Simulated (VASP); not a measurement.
# SiO2 (P4_2/mnm) in VASP: a series of runs

Runs on SiO2. Level: PBE. Tasks: relaxation of the atoms.

Program: VASP 6.6.1. These are calculated values, not measurements. Logs are shortened: lines on timing, memory, paths and dates and some standing lists are left out, and cuts for length are marked.

**1. The cell of the first run**

It takes space group P4_2/mnm (No. 136, tetragonal). The conventional cell has a = 4.167 Å, b = 4.167 Å, c = 2.638 Å, α = 90.00°, β = 90.00°, γ = 90.00°. Within 2.3 Å of Si (site symmetry mmm) lie 6 O at 1.75 to 1.80 Å. Within 2.3 Å of O (site symmetry m2m) lie 3 Si at 1.75 to 1.80 Å and 1 O at 2.30 Å.

**2. Relaxation of the atoms, PBE (z stretched by -1 %)**

INCAR reads:

```
SYSTEM = SiO2
PREC = Accurate ; ENCUT = 520
EDIFF = 1E-6 ; ISMEAR = -1
SIGMA = 0.02 ; LREAL = .False.
LASPH = .True. ; NELM = 80
ALGO = Normal ; ISIF = 2
LWAVE = .False. ; LCHARG = .False.
GGA = PE ; IBRION = 2
NSW = 80 ; EDIFFG = -0.02
```

KPOINTS reads:

```
regular mesh
0
Gamma
  7 7 11
  0 0 0
```

POSCAR reads:

```
SiO2
1.0
    4.1667000000      0.0000000000      0.0000000000
    0.0000000000      4.1667000000      0.0000000000
    0.0000000000      0.0000000000      2.6378550000
Si O
2 4
Direct
    0.0000000000      0.0000000000      0.0000000000
    0.5000000000      0.5000000000      0.5000000000
    0.3052551835      0.3052551835      0.0000000000
    0.1947448165      0.8052551835      0.5000000000
    0.6947448165      0.6947448165      0.0000000000
    0.8052551835      0.1947448165      0.5000000000
```

Potentials or basis: VASP PAW PBE potentials, release 64 (Si, O).

The run is started by

```
cat potpaw_PBE.64/Si/POTCAR potpaw_PBE.64/O/POTCAR > POTCAR
mpirun -np 1 vasp_std > vasp.out
```

OUTCAR:

```text
SYSTEM = SiO2
   PREC = Accurate
   ENCUT = 520
   EDIFF = 1E-6
   ISMEAR = -1
   LREAL = .False.
   LASPH = .True.
   NELM = 80
   ISIF = 2
   GGA = PE
   IBRION = 2
   NSW = 80
   EDIFFG = -0.02

 ion  position               nearest neighbor table
   1  0.000  0.000  0.000-   4 1.75   6 1.75   4 1.75   6 1.75   5 1.80   3 1.80
   2  0.500  0.500  0.500-   3 1.75   5 1.75   3 1.75   5 1.75   4 1.80   6 1.80
   3  0.305  0.305  0.000-   2 1.75   2 1.75   1 1.80
   4  0.195  0.805  0.500-   1 1.75   1 1.75   2 1.80
   5  0.695  0.695  0.000-   2 1.75   2 1.75   1 1.80
   6  0.805  0.195  0.500-   1 1.75   1 1.75   2 1.80

  LATTYP: Found a simple tetragonal cell.
 ALAT       =     4.1667000000
 C/A-ratio  =     0.6330801354

  Lattice vectors:

 A1 = (   4.1667000000,   0.0000000000,   0.0000000000)
 A2 = (   0.0000000000,   4.1667000000,   0.0000000000)
 A3 = (   0.0000000000,   0.0000000000,   2.6378550000)

Analysis of symmetry for initial positions (statically):
=====================================================================
 Subroutine PRICEL returns:
 Original cell was already a primitive cell.

 Routine SETGRP: Setting up the symmetry group for a
 simple tetragonal supercell.

 Subroutine GETGRP returns: Found 16 space group operations
 (whereof  8 operations were pure point group operations)
 out of a pool of 16 trial point group operations.

The static configuration has the point symmetry D_2h.
 The point group associated with its full space group is D_4h.

Analysis of symmetry for dynamics (positions and initial velocities):
=====================================================================
 Subroutine PRICEL returns:
 Original cell was already a primitive cell.

 Routine SETGRP: Setting up the symmetry group for a
 simple tetragonal supercell.

 Subroutine GETGRP returns: Found 16 space group operations
 (whereof  8 operations were pure point group operations)
 out of a pool of 16 trial point group operations.

The dynamic configuration has the point symmetry D_2h.
 The point group associated with its full space group is D_4h.

 Subroutine INISYM returns: Found 16 space group operations
 (whereof  8 operations are pure point group operations),
 and found     1 'primitive' translations

----------------------------------------------------------------------------------------

                                     Primitive cell

  volume of cell :      45.7968

  direct lattice vectors                    reciprocal lattice vectors
     4.166700000  0.000000000  0.000000000     0.239998080  0.000000000  0.000000000
     0.000000000  4.166700000  0.000000000     0.000000000  0.239998080  0.000000000
     0.000000000  0.000000000  2.637855000     0.000000000  0.000000000  0.379095894

  length of vectors
     4.166700000  4.166700000  2.637855000     0.239998080  0.239998080  0.379095894

  position of ions in fractional coordinates (direct lattice)
     0.000000000  0.000000000  0.000000000
     0.500000000  0.500000000  0.500000000
     0.305255184  0.305255184  0.000000000
     0.194744816  0.805255184  0.500000000
     0.694744816  0.694744816  0.000000000
     0.805255184  0.194744816  0.500000000

  ion indices of the primitive-cell ions
   primitive index   ion index
                 1           1
                 2           2
                 3           3
                 4           4
                 5           5
                 6           6

----------------------------------------------------------------------------------------

 KPOINTS: regular mesh

Automatic generation of k-mesh.
 Grid dimensions read from file:
 generate k-points for:    7    7   11

 Generating k-lattice:

  Cartesian coordinates                     Fractional coordinates (reciprocal lattice)
     0.034285440  0.000000000  0.000000000     0.142857143  0.000000000  0.000000000
     0.000000000  0.034285440  0.000000000     0.000000000  0.142857143  0.000000000
     0.000000000  0.000000000  0.034463263     0.000000000  0.000000000  0.090909091

  Length of vectors
     0.034285440  0.034285440  0.034463263

  Shift w.r.t. Gamma in fractional coordinates (k-lattice)
     0.000000000  0.000000000  0.000000000

 Subroutine IBZKPT returns following result:
 ===========================================

 Found     60 irreducible k-points:

 Following reciprocal coordinates:
            Coordinates               Weight
  0.000000  0.000000  0.000000      1.000000
  0.142857  0.000000  0.000000      4.000000
  0.285714  0.000000  0.000000      4.000000
  0.428571  0.000000  0.000000      4.000000
  0.142857  0.142857  0.000000      4.000000
  0.285714  0.142857  0.000000      8.000000
[... 16 lines left out ...]
  0.285714  0.000000  0.181818      8.000000
  0.428571  0.000000  0.181818      8.000000
 [... further k-points ...]
   k-points           NKPTS =     60   k-points in BZ     NKDIM =     60   number of bands    NBANDS=     20
   number of dos      NEDOS =    301   number of ions     NIONS =      6
   total plane-waves  NPLWV =  20480
   dimension x,y,z NGX =    32 NGY =   32 NGZ =   20
   dimension x,y,z NGXF=    64 NGYF=   64 NGZF=   40
   ions per type =               2   4
   NGX,Y,Z   is equivalent  to a cutoff of  12.77, 12.77, 12.60 a.u.
   NGXF,Y,Z  is equivalent  to a cutoff of  25.54, 25.54, 25.21 a.u.
 SYSTEM =  SiO2
   PREC   = accura    normal or accurate (medium, high low for compatibility)
   ISTART =      0    job   : 0-new  1-cont  2-samecut
   ICHARG =      2    charge: 1-file 2-atom 10-const
   ISPIN  =      1    spin polarized calculation?
   LNONCOLLINEAR =      F non collinear calculations
   LSORBIT =      F    spin-orbit coupling
   LASPH  =      T    aspherical Exc in radial PAW
   ENCUT  =  520.0 eV  38.22 Ry    6.18 a.u.   7.75  7.75  4.90*2*pi/ulx,y,z
   NELM   =     80;   NELMIN=  2; NELMDL= -5     # of ELM steps
   EDIFF  = 0.1E-05   stopping-criterion for ELM
   LREAL  =      F    real-space projection
   EDIFFG = -.2E-01   stopping-criterion for IOM
   NSW    =     80    number of steps for IOM
   IBRION =      2    ionic relax: 0-MD 1-quasi-New 2-CG
   NFREE  =      1    steps in history (QN), initial steepest desc. (CG)
   ISIF   =      2    stress and relaxation
   ISYM   =      2    0-nonsym 1-usesym 2-fastsym
   POTIM  = 0.5000    time-step for ionic-motion
   TEBEG  =    0.0;   TEEND  =   0.0 temperature during run
   PSTRESS=    0.0 pullay stress
   NELECT =      32.0000    total number of electrons
   NUPDOWN=      -1.0000    fix difference up-down
   EMIN   =  10.00;   EMAX   =-10.00  energy-range for DOS
   EFERMI =   0.00;   METHOD = LEGACY
   ISMEAR =    -1;   SIGMA  =   0.02  broadening in eV -4-tet -1-fermi 0-gaus
   EFERMI_NEDOS =   21; number of points for ismear=-14 and -15
   IALGO  =     38    algorithm
   IMIX   =      4    mixing-type and parameters
     AMIX     =   0.40;   BMIX     =  1.00
     AMIX_MAG =   1.60;   BMIX_MAG =  1.00
  volume/ion in A,a.u.               =       7.63        51.51
  Fermi-wavevector in a.u.,A,eV,Ry     =   1.452713  2.745229 28.713379  2.110374
  Thomas-Fermi vector in A             =   2.570063
   LORBIT       =      0    0 simple, 1 ext, 2 COOP (PROOUT), +10 PAW based schemes
   GGA     = PE    functional components
   LHFCALC =     F    Hartree Fock is set to
   AEXX    =    0.0000 exact exchange contribution
   IVDW    =     0    specifies the selected vdW correction
   LEPSILON=     F    determine dielectric tensor
   LRPA    =     F    only Hartree local field effects (RPA)
 conjugate gradient relaxation of ions
 non-spin polarized calculation
  energy-cutoff  :      520.00
  volume of cell :       45.80
 maximum number of plane-waves:      1250
 NGX is ok and might be reduce to    32

--------------------------------------- Ionic step        1  -------------------------------------------

 number of electron      31.9999983 magnetization

 Free energy of the ion-electron system (eV)
  ---------------------------------------------------
  ext. energy  EPLUGINS =         0.00000000
  ---------------------------------------------------
  free energy    TOTEN  =       -46.18383801 eV

  energy without entropy =      -46.18383801  energy(sigma->0) =      -46.18383801

------------------------ aborting loop because EDIFF is reached ----------------------------------------

  FORCE on cell =-STRESS in cart. coord.  units (eV):
  Direction    XX          YY          ZZ          XY          YZ          ZX
  --------------------------------------------------------------------------------------
  -------------------------------------------------------------------------------------
  Total        4.1131976      4.1131976      6.2934032     -0.0000000      0.0000000      0.0000000
  in kB      143.8980030    143.8980030    220.1713226     -0.0000000      0.0000000      0.0000000
  external PRESSURE =     169.3224428 kB  Pullay stress =       0.0000000 kB
[... 65 lines left out ...]
  energy  without entropy=      -46.1838800172  energy(sigma->0) =      -46.18388002

--------------------------------------- Ionic step        3  -------------------------------------------

 number of electron      31.9999983 magnetization

 Free energy of the ion-electron system (eV)
  ---------------------------------------------------
  ext. energy  EPLUGINS =         0.00000000
  ---------------------------------------------------
  free energy    TOTEN  =       -46.18391769 eV

  energy without entropy =      -46.18391769  energy(sigma->0) =      -46.18391769

 E-fermi :   8.8261     XC(G=0): -12.3571

 val. band max:        8.4765258486   @ k =   0.0000   0.0000   0.0000
 cond. band min:      14.3720213331   @ k =   0.0000   0.0000   0.0000
 fundamental gap:      5.8954954846
 Fermi energy:         8.8261310290

 k-point     1 :       0.0000    0.0000    0.0000
  band No.  band energies     occupation
      1     -14.2904      2.00000
      2     -10.6067      2.00000
      3     -10.6067      2.00000
      4     -10.3240      2.00000
      5      -2.5783      2.00000
      6       1.8702      2.00000
[... 12 lines left out ...]
     19      17.2129      0.00000
[... 513 lines left out ...]
      4      -9.8887      2.00000
      5      -1.0469      2.00000
      6      -0.2580      2.00000
[... 12 lines left out ...]
     19      19.0755      0.00000
     20      19.3668      0.00000

 [... further k-points ...]

------------------------ aborting loop because EDIFF is reached ----------------------------------------

  FORCE on cell =-STRESS in cart. coord.  units (eV):
  Direction    XX          YY          ZZ          XY          YZ          ZX
  --------------------------------------------------------------------------------------
  -------------------------------------------------------------------------------------
  Total        4.0686549      4.0686549      6.2788145      0.0000000      0.0000000      0.0000000
  in kB      142.3397008    142.3397008    219.6609478      0.0000000      0.0000000      0.0000000
  external PRESSURE =     168.1134498 kB  Pullay stress =       0.0000000 kB
[... 21 lines left out ...]
  FREE ENERGIE OF THE ION-ELECTRON SYSTEM (eV)
  ---------------------------------------------------
  free  energy   TOTEN  =       -46.1839176896 eV

  energy  without entropy=      -46.1839176895  energy(sigma->0) =      -46.18391769

 reached required accuracy - stopping structural energy minimisation
```

Run time: 54 s. Hardware: 1 thread of Intel Xeon (Emerald Rapids), shared host; peak memory 0.18 GiB.

What came out:

| Property | Result |
| --- | --- |
| Free energy | -46.1839 eV |
| Energy gained by relaxing | 0.0 meV/atom |
| Ionic steps | 3 |
| Pressure after relaxing | 16.8 GPa |
| Band gap on the k mesh | 5.90 eV |

Final structure:
```
Si O
1.0
     4.16670    0.00000    0.00000
     0.00000    4.16670    0.00000
     0.00000    0.00000    2.63786
Si O
2 4
Cartesian
  0.0000 0.0000 0.0000
  2.0833 2.0833 1.3189
  1.2711 1.2711 0.0000
  0.8122 3.3545 1.3189
  2.8956 2.8956 0.0000
  3.3545 0.8122 1.3189
```

Levels at points of the mesh, in eV from the valence-band top:
```csv
k point,band 13,band 14,band 15,band 16,band 17,band 18,band 19,band 20
"(0.00, 0.00, 0.00)",-2.46,-0.91,-0.91,0.00,5.90,6.92,8.74,8.74
```

Caveat: the cell differs from its parent crystal (z stretched by -1 %). A k mesh can miss the band edges.

**3. Relaxation of the atoms, PBE (z stretched by +2 %)**

INCAR reads:

```
SYSTEM = SiO2
  PREC = Accurate
  ENCUT = 520
  EDIFF = 1E-7
  ISMEAR = -1
  SIGMA = 0.02
  LREAL = .FALSE.
  LASPH = .TRUE.
  NELM = 100
  ALGO = Normal
  ISIF = 2
  LWAVE = .FALSE.
  LCHARG = .FALSE.
  GGA = PE
  IBRION = 2
  NSW = 80
  EDIFFG = -0.02
```

KPOINTS reads:

```
Automatic mesh
0
G
  7 7 11
  0 0 0
```

POSCAR: that of step 2 with these lines changed.

```diff
@@ -4,3 +4,3 @@
     0.0000000000      4.1667000000      0.0000000000
-    0.0000000000      0.0000000000      2.6378550000
+    0.0000000000      0.0000000000      2.7177900000
 Si O
```

Potentials or basis: VASP PAW PBE potentials, release 64 (Si, O).

The run is started by

```
cat potpaw_PBE.64/Si/POTCAR potpaw_PBE.64/O/POTCAR > POTCAR
mpirun -np 1 vasp_std > vasp.out
```

OUTCAR:

```text
SYSTEM = SiO2
   PREC = Accurate
   ENCUT = 520
   EDIFF = 1E-7
   ISMEAR = -1
   LREAL = .FALSE.
   LASPH = .TRUE.
   NELM = 100
   ISIF = 2
   GGA = PE
   IBRION = 2
   NSW = 80
   EDIFFG = -0.02

 ion  position               nearest neighbor table
   1  0.000  0.000  0.000-   4 1.78   6 1.78   4 1.78   6 1.78   5 1.80   3 1.80
   2  0.500  0.500  0.500-   3 1.78   5 1.78   3 1.78   5 1.78   4 1.80   6 1.80
   3  0.305  0.305  0.000-   2 1.78   2 1.78   1 1.80
   4  0.195  0.805  0.500-   1 1.78   1 1.78   2 1.80
   5  0.695  0.695  0.000-   2 1.78   2 1.78   1 1.80
   6  0.805  0.195  0.500-   1 1.78   1 1.78   2 1.80

  LATTYP: Found a simple tetragonal cell.
 ALAT       =     4.1667000000
 C/A-ratio  =     0.6522643819

  Lattice vectors:

 A1 = (   4.1667000000,   0.0000000000,   0.0000000000)
 A2 = (   0.0000000000,   4.1667000000,   0.0000000000)
 A3 = (   0.0000000000,   0.0000000000,   2.7177900000)

Analysis of symmetry for initial positions (statically):
[... 188 lines left out ...]
 fundamental gap:      5.2593094708
 Fermi energy:         8.5260735027

 k-point     1 :       0.0000    0.0000    0.0000
  band No.  band energies     occupation
      1     -14.3288      2.00000
      2     -10.7329      2.00000
      3     -10.7329      2.00000
      4     -10.4188      2.00000
      5      -2.7610      2.00000
      6       1.8158      2.00000
[... 541 lines left out ...]
     19      18.2268      0.00000
     20      18.4215      0.00000

 [... further k-points ...]

------------------------ aborting loop because EDIFF is reached ----------------------------------------

  FORCE on cell =-STRESS in cart. coord.  units (eV):
  Direction    XX          YY          ZZ          XY          YZ          ZX
  --------------------------------------------------------------------------------------
  -------------------------------------------------------------------------------------
  Total        2.3933816      2.3933816     -0.1063111     -0.0000000      0.0000000      0.0000000
  in kB       81.2684857     81.2684857     -3.6098467     -0.0000000      0.0000000      0.0000000
  external PRESSURE =      52.9757083 kB  Pullay stress =       0.0000000 kB

 VOLUME and BASIS-vectors are now :
 -----------------------------------------------------------------------------
  energy-cutoff  :      520.00
  volume of cell :       47.18
      direct lattice vectors                 reciprocal lattice vectors
     4.166700000  0.000000000  0.000000000     0.239998080  0.000000000  0.000000000
     0.000000000  4.166700000  0.000000000     0.000000000  0.239998080  0.000000000
     0.000000000  0.000000000  2.717790000     0.000000000  0.000000000  0.367946015

 POSITION                                       TOTAL-FORCE (eV/Angst)
 -----------------------------------------------------------------------------------
      0.00000      0.00000      0.00000         0.000000      0.000000      0.000000
      2.08335      2.08335      1.35889         0.000000      0.000000      0.000000
      1.27191      1.27191      0.00000        -0.002562     -0.002562     -0.000000
      0.81144      3.35526      1.35889         0.002562     -0.002562     -0.000000
      2.89479      2.89479      0.00000         0.002562      0.002562      0.000000
      3.35526      0.81144      1.35889        -0.002562      0.002562      0.000000
 -----------------------------------------------------------------------------------
    total drift:                                0.000000      0.000000     -0.000000

  FREE ENERGIE OF THE ION-ELECTRON SYSTEM (eV)
  ---------------------------------------------------
  free  energy   TOTEN  =       -46.2772093619 eV

  energy  without entropy=      -46.2772093619  energy(sigma->0) =      -46.27720936

 reached required accuracy - stopping structural energy minimisation
```

CONTCAR:

```text
SiO2
   1.00000000000000
     4.1666999999999996    0.0000000000000000    0.0000000000000000
     0.0000000000000000    4.1666999999999996    0.0000000000000000
     0.0000000000000000    0.0000000000000000    2.7177899999999999
  Si              O
     2     4
Direct
     0.0000000000000000    0.0000000000000000    0.0000000000000000
     0.5000000000000000    0.5000000000000000    0.5000000000000000
     0.3052551835000017    0.3052551835000017    0.0000000000000000
     0.1947448164999983    0.8052551835000017    0.5000000000000000
     0.6947448164999983    0.6947448164999983    0.0000000000000000
     0.8052551835000017    0.1947448164999983    0.5000000000000000

  0.00000000E+00  0.00000000E+00  0.00000000E+00
  0.00000000E+00  0.00000000E+00  0.00000000E+00
  0.00000000E+00  0.00000000E+00  0.00000000E+00
  0.00000000E+00  0.00000000E+00  0.00000000E+00
  0.00000000E+00  0.00000000E+00  0.00000000E+00
  0.00000000E+00  0.00000000E+00  0.00000000E+00
```

Run time: 37 s. Hardware: 1 thread of Intel Xeon (Emerald Rapids), shared host; peak memory 0.18 GiB.

What came out:

| Property | Result |
| --- | --- |
| Free energy | -46.2772 eV |
| Pressure after relaxing | 5.3 GPa |
| Largest force after relaxing | 0.004 eV/Å |
| Band gap on the k mesh | 5.26 eV |

Forces in eV/Å, atoms in the order of the input:
```
Si   0.000  0.000  0.000
Si   0.000  0.000  0.000
O   -0.003 -0.003  0.000
O    0.003 -0.003  0.000
O    0.003  0.003  0.000
O   -0.003  0.003  0.000
```

Final structure:
```
Si O
1.0
     4.16670    0.00000    0.00000
     0.00000    4.16670    0.00000
     0.00000    0.00000    2.71779
Si O
2 4
Direct
  0.00000 0.00000 0.00000
  0.50000 0.50000 0.50000
  0.30526 0.30526 0.00000
  0.19474 0.80526 0.50000
  0.69474 0.69474 0.00000
  0.80526 0.19474 0.50000
```

Caveat: the cell differs from its parent crystal (z stretched by +2 %); the relaxation stopped at its first step, so nothing moved.
